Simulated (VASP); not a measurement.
# Cr2O3 (R-3c) in VASP: single point with PBE

Aim: the single point of Cr2O3 with PBE.

Program: VASP 6.6.1. These are calculated values, not measurements. Logs are shortened: lines on timing, memory, paths and dates and some standing lists are left out, and cuts for length are marked.

**1. The cell of the first run**

Symmetry: R-3c, No. 167, trigonal system. The conventional cell has a = 5.030 Å, b = 5.030 Å, c = 13.605 Å, α = 90.00°, β = 90.00°, γ = 120.00°. Cr (site symmetry 3) has 6 O at 1.98 to 2.04 Å within 2.6 Å. Within 2.9 Å of O (site symmetry 2) lie 4 Cr at 1.98 to 2.04 Å and 8 O at 2.63 to 2.87 Å.

**2. Single point, PBE**

INCAR

```
SYSTEM = Cr2O3
PREC = Accurate
ENCUT = 600
EDIFF = 1E-6
ISMEAR = 0
SIGMA = 0.05
LREAL = .FALSE.
LASPH = .TRUE.
NELM = 120
ALGO = Normal
ISIF = 2
LWAVE = .FALSE.
LCHARG = .TRUE.
GGA = PE
LELF = .TRUE.
LVHAR = .TRUE.
NBANDS = 53
GGA_COMPAT = .FALSE.
```

KPOINTS

```
regular mesh
0
G
  6 6 6
  0 0 0
```

POSCAR

```
Cr2O3
1.0
    2.5150017890      1.4520369599      4.5349651325
   -2.5150017890      1.4520369599      4.5349651325
    0.0000000000     -2.9040739198      4.5349651325
Cr O
4 6
Direct
    0.3501065282      0.3501065282      0.3501065282
    0.1498934718      0.1498934718      0.1498934718
    0.6498934718      0.6498934718      0.6498934718
    0.8501065282      0.8501065282      0.8501065282
    0.5515020646      0.9484979354      0.2500000000
    0.2500000000      0.5515020646      0.9484979354
    0.9484979354      0.2500000000      0.5515020646
    0.4484979354      0.0515020646      0.7500000000
    0.7500000000      0.4484979354      0.0515020646
    0.0515020646      0.7500000000      0.4484979354
```

Potentials or basis: VASP PAW PBE potentials, release 64 (Cr_pv, O).

Started as:

```
cat potpaw_PBE.64/Cr_pv/POTCAR potpaw_PBE.64/O/POTCAR > POTCAR
mpirun -np 1 vasp_std > vasp.out
```

OUTCAR:

```text
SYSTEM = Cr2O3
   PREC = Accurate
   ENCUT = 600
   EDIFF = 1E-6
   ISMEAR = 0
   LREAL = .FALSE.
   LASPH = .TRUE.
   NELM = 120
   ISIF = 2
   GGA = PE

 ion  position               nearest neighbor table
   1  0.350  0.350  0.350-  10 1.98   8 1.98   9 1.98   5 2.04   7 2.04   6 2.04   2 2.72   3 2.94
                             3 2.94   3 2.94
   2  0.150  0.150  0.150-   9 1.98   8 1.98  10 1.98   5 2.04   7 2.04   6 2.04   1 2.72   4 2.94
                             4 2.94   4 2.94
   3  0.650  0.650  0.650-   7 1.98   5 1.98   6 1.98   8 2.04   9 2.04  10 2.04   4 2.72   1 2.94
                             1 2.94   1 2.94
   4  0.850  0.850  0.850-   6 1.98   5 1.98   7 1.98   8 2.04   9 2.04  10 2.04   3 2.72   2 2.94
                             2 2.94   2 2.94
   5  0.552  0.948  0.250-   3 1.98   4 1.98   1 2.04   2 2.04
   6  0.250  0.552  0.948-   4 1.98   3 1.98   1 2.04   2 2.04
   7  0.948  0.250  0.552-   3 1.98   4 1.98   1 2.04   2 2.04
   8  0.448  0.052  0.750-   1 1.98   2 1.98   3 2.04   4 2.04
   9  0.750  0.448  0.052-   2 1.98   1 1.98   3 2.04   4 2.04
  10  0.052  0.750  0.448-   1 1.98   2 1.98   3 2.04   4 2.04

  LATTYP: Found a trigonal (rhomboedric) cell.
 ALAT       =     5.3851234048
 COS(alpha) =     0.5637702580

  Lattice vectors:

 A1 = (   2.5150017890,   1.4520369599,   4.5349651325)
 A2 = (  -2.5150017890,   1.4520369599,   4.5349651325)
 A3 = (   0.0000000000,  -2.9040739198,   4.5349651325)

Analysis of symmetry for initial positions (statically):
=====================================================================
 Subroutine PRICEL returns:
 Original cell was already a primitive cell.

 Routine SETGRP: Setting up the symmetry group for a
 trigonal (rhombohedral) supercell.

 Subroutine GETGRP returns: Found 12 space group operations
 (whereof  6 operations were pure point group operations)
 out of a pool of 12 trial point group operations.

The static configuration has the point symmetry S_6 .
 The point group associated with its full space group is D_3d.

Analysis of symmetry for dynamics (positions and initial velocities):
=====================================================================
 Subroutine PRICEL returns:
 Original cell was already a primitive cell.

 Routine SETGRP: Setting up the symmetry group for a
 trigonal (rhombohedral) supercell.

 Subroutine GETGRP returns: Found 12 space group operations
 (whereof  6 operations were pure point group operations)
 out of a pool of 12 trial point group operations.

The dynamic configuration has the point symmetry S_6 .
 The point group associated with its full space group is D_3d.

 Subroutine INISYM returns: Found 12 space group operations
 (whereof  6 operations are pure point group operations),
 and found     1 'primitive' translations

----------------------------------------------------------------------------------------

                                     Primitive cell

  volume of cell :      99.3668

  direct lattice vectors                    reciprocal lattice vectors
     2.515001789  1.452036960  4.534965132     0.198807016  0.114781284  0.073502954
    -2.515001789  1.452036960  4.534965132    -0.198807016  0.114781284  0.073502954
     0.000000000 -2.904073920  4.534965132     0.000000000 -0.229562568  0.073502954

  length of vectors
     5.385123405  5.385123405  5.385123405     0.241042853  0.241042853  0.241042853

  position of ions in fractional coordinates (direct lattice)
     0.350106528  0.350106528  0.350106528
     0.149893472  0.149893472  0.149893472
     0.649893472  0.649893472  0.649893472
     0.850106528  0.850106528  0.850106528
     0.551502065  0.948497935  0.250000000
     0.250000000  0.551502065  0.948497935
     0.948497935  0.250000000  0.551502065
     0.448497935  0.051502065  0.750000000
     0.750000000  0.448497935  0.051502065
     0.051502065  0.750000000  0.448497935

  ion indices of the primitive-cell ions
   primitive index   ion index
                 1           1
                 2           2
                 3           3
                 4           4
                 5           5
                 6           6
                 7           7
                 8           8
                 9           9
                10          10

----------------------------------------------------------------------------------------

 KPOINTS: regular mesh

Automatic generation of k-mesh.
 Grid dimensions read from file:
 generate k-points for:    6    6    6

 Generating k-lattice:

  Cartesian coordinates                     Fractional coordinates (reciprocal lattice)
     0.033134503  0.019130214  0.012250492     0.166666667 -0.000000000  0.000000000
    -0.033134503  0.019130214  0.012250492    -0.000000000  0.166666667  0.000000000
     0.000000000 -0.038260428  0.012250492     0.000000000  0.000000000  0.166666667

  Length of vectors
     0.040173809  0.040173809  0.040173809

  Shift w.r.t. Gamma in fractional coordinates (k-lattice)
     0.000000000  0.000000000  0.000000000

 Subroutine IBZKPT returns following result:
 ===========================================

 Found     32 irreducible k-points:

 Following reciprocal coordinates:
            Coordinates               Weight
  0.000000  0.000000  0.000000      1.000000
  0.166667 -0.000000  0.000000      6.000000
  0.333333  0.000000  0.000000      6.000000
  0.500000 -0.000000  0.000000      3.000000
  0.166667  0.166667  0.000000      6.000000
  0.333333  0.166667  0.000000     12.000000
[... 16 lines left out ...]
  0.500000  0.500000  0.166667      6.000000
 -0.333333  0.500000  0.166667     12.000000
 [... further k-points ...]
   k-points           NKPTS =     32   k-points in BZ     NKDIM =     32   number of bands    NBANDS=     53
   number of dos      NEDOS =    301   number of ions     NIONS =     10
   total plane-waves  NPLWV = 110592
   dimension x,y,z NGX =    48 NGY =   48 NGZ =   48
   dimension x,y,z NGXF=    96 NGYF=   96 NGZF=   96
   ions per type =               4   6
   NGX,Y,Z   is equivalent  to a cutoff of  14.82, 14.82, 14.82 a.u.
   NGXF,Y,Z  is equivalent  to a cutoff of  29.64, 29.64, 29.64 a.u.
 SYSTEM =  Cr2O3
   PREC   = accura    normal or accurate (medium, high low for compatibility)
   ISTART =      0    job   : 0-new  1-cont  2-samecut
   ICHARG =      2    charge: 1-file 2-atom 10-const
   ISPIN  =      1    spin polarized calculation?
   LNONCOLLINEAR =      F non collinear calculations
   LSORBIT =      F    spin-orbit coupling
   LASPH  =      T    aspherical Exc in radial PAW
   ENCUT  =  600.0 eV  44.10 Ry    6.64 a.u.  10.76 10.76 10.76*2*pi/ulx,y,z
   NELM   =    120;   NELMIN=  2; NELMDL= -5     # of ELM steps
   EDIFF  = 0.1E-05   stopping-criterion for ELM
   LREAL  =      F    real-space projection
   EDIFFG = 0.1E-04   stopping-criterion for IOM
   NSW    =      0    number of steps for IOM
   IBRION =     -1    ionic relax: 0-MD 1-quasi-New 2-CG
   NFREE  =      0    steps in history (QN), initial steepest desc. (CG)
   ISIF   =      2    stress and relaxation
   ISYM   =      2    0-nonsym 1-usesym 2-fastsym
   POTIM  = 0.5000    time-step for ionic-motion
   TEBEG  =    0.0;   TEEND  =   0.0 temperature during run
   PSTRESS=    0.0 pullay stress
   NELECT =      84.0000    total number of electrons
   NUPDOWN=      -1.0000    fix difference up-down
   EMIN   =  10.00;   EMAX   =-10.00  energy-range for DOS
   EFERMI =   0.00;   METHOD = LEGACY
   ISMEAR =     0;   SIGMA  =   0.05  broadening in eV -4-tet -1-fermi 0-gaus
   EFERMI_NEDOS =   21; number of points for ismear=-14 and -15
   IALGO  =     38    algorithm
   IMIX   =      4    mixing-type and parameters
     AMIX     =   0.40;   BMIX     =  1.00
     AMIX_MAG =   1.60;   BMIX_MAG =  1.00
  volume/ion in A,a.u.               =       9.94        67.06
  Fermi-wavevector in a.u.,A,eV,Ry     =   1.547940  2.925183 32.601180  2.396119
  Thomas-Fermi vector in A             =   2.652962
   LORBIT       =      0    0 simple, 1 ext, 2 COOP (PROOUT), +10 PAW based schemes
   GGA     = PE    functional components
   LHFCALC =     F    Hartree Fock is set to
   AEXX    =    0.0000 exact exchange contribution
   IVDW    =     0    specifies the selected vdW correction
   LEPSILON=     F    determine dielectric tensor
   LRPA    =     F    only Hartree local field effects (RPA)
 non-spin polarized calculation
 Gauss-broadening in eV      SIGMA  =   0.05
  energy-cutoff  :      600.00
  volume of cell :       99.37
 maximum number of plane-waves:      3340
 NGX is ok and might be reduce to    48

 number of electron      83.9999993 magnetization

 Free energy of the ion-electron system (eV)
  ---------------------------------------------------
  ext. energy  EPLUGINS =         0.00000000
  ---------------------------------------------------
  free energy    TOTEN  =       -82.89965090 eV

  energy without entropy =      -82.87776647  energy(sigma->0) =      -82.88870868

 E-fermi :   7.2480     XC(G=0): -12.0177

 val. band max:        7.2461183481   @ k =  -0.1667   0.1667   0.0000
 cond. band min:       7.2529748374   @ k =   0.5000   0.5000   0.0000
 fundamental gap:      0.0068564893
 Fermi energy:         7.2479707303

 k-point     1 :       0.0000    0.0000    0.0000
  band No.  band energies     occupation
      1     -36.7835      2.00000
      2     -36.7405      2.00000
      3     -36.6694      2.00000
      4     -36.6694      2.00000
      5     -36.6460      2.00000
      6     -36.6460      2.00000
[... 45 lines left out ...]
     52       8.8360      0.00000
     53      10.1043      0.00000
[... 1286 lines left out ...]
     52       9.3196      0.00000
     53       9.5942      0.00000

 [... further k-points ...]

------------------------ aborting loop because EDIFF is reached ----------------------------------------

  FORCE on cell =-STRESS in cart. coord.  units (eV):
  Direction    XX          YY          ZZ          XY          YZ          ZX
  --------------------------------------------------------------------------------------
  -------------------------------------------------------------------------------------
  Total      -11.7340251    -11.7340251     -4.6562094      0.0000000      0.0000000      0.0000000
  in kB     -189.1979484   -189.1979484    -75.0761368      0.0000000      0.0000000      0.0000000
  external PRESSURE =    -151.1573445 kB  Pullay stress =       0.0000000 kB

 VOLUME and BASIS-vectors are now :
 -----------------------------------------------------------------------------
  energy-cutoff  :      600.00
  volume of cell :       99.37
      direct lattice vectors                 reciprocal lattice vectors
     2.515001789  1.452036960  4.534965132     0.198807016  0.114781284  0.073502954
    -2.515001789  1.452036960  4.534965132    -0.198807016  0.114781284  0.073502954
     0.000000000 -2.904073920  4.534965132     0.000000000 -0.229562568  0.073502954

 POSITION                                       TOTAL-FORCE (eV/Angst)
 -----------------------------------------------------------------------------------
      0.00000      0.00000      4.76316        -0.000000      0.000000     -0.750630
      0.00000      0.00000      2.03929        -0.000000      0.000000      0.750630
      0.00000      0.00000      8.84173        -0.000000     -0.000000      0.750630
      0.00000      0.00000     11.56561        -0.000000      0.000000     -0.750630
     -0.99845      1.45204      7.93619         1.217915     -0.000000      0.000000
     -0.75828     -1.59070      7.93619        -0.608957      1.054745      0.000000
      1.75672      0.13866      7.93619        -0.608957     -1.054745      0.000000
      0.99845     -1.45204      5.66871        -1.217915      0.000000      0.000000
      0.75828      1.59070      5.66871         0.608957     -1.054745      0.000000
     -1.75672     -0.13866      5.66871         0.608957      1.054745      0.000000
 -----------------------------------------------------------------------------------
    total drift:                               -0.000000     -0.000000      0.000000

  FREE ENERGIE OF THE ION-ELECTRON SYSTEM (eV)
  ---------------------------------------------------
  free  energy   TOTEN  =       -82.8996508994 eV

  energy  without entropy=      -82.8777664695  energy(sigma->0) =      -82.88870868
```

It took 5.4 min on 1 thread of Intel Xeon (Emerald Rapids), shared host; peak memory 0.4 GiB.

Results:

| Quantity | Value |
| --- | --- |
| Free energy | -82.8997 eV |
| Pressure | -15.1 GPa |
| Largest force | 1.218 eV/Å |
| Band gap on the k mesh | zero (bands 42 and 43 overlap by 0.30 eV) |

Forces in eV/Å, atoms in the order of the input:
```
Cr   0.000  0.000 -0.751
Cr   0.000  0.000  0.751
Cr   0.000  0.000  0.751
Cr   0.000  0.000 -0.751
O    1.218  0.000  0.000
O   -0.609  1.055  0.000
O   -0.609 -1.055  0.000
O   -1.218  0.000  0.000
O    0.609 -1.055  0.000
O    0.609  1.055  0.000
```

Levels at points of the mesh, in eV from the Fermi level:
```tsv
k point	band 40	band 41	band 42	band 43	band 44	band 45
(0.00, 0.00, 0.00)	-0.25	-0.25	-0.22	-0.19	-0.19	0.46
(0.50, 0.00, 0.00)	-0.16	0.05	0.05	0.12	0.12	0.24
(0.50, 0.50, 0.00)	-0.46	-0.20	0.01	0.02	0.07	0.30
(0.50, 0.50, 0.50)	-0.30	0.03	0.03	0.04	0.04	0.06
```

Caveat: the stress differs along the axes, from -19 to -8 GPa; the run has no spin polarisation; semilocal functionals often make such compounds metallic where correlation or magnetic order opens a gap, which also shifts bond lengths; forces of over 1 eV/Å act on the atoms, so gaps and moduli don't describe the material at rest. Spin polarisation is off, so any magnetic state and its effect on volume and gap are missing.
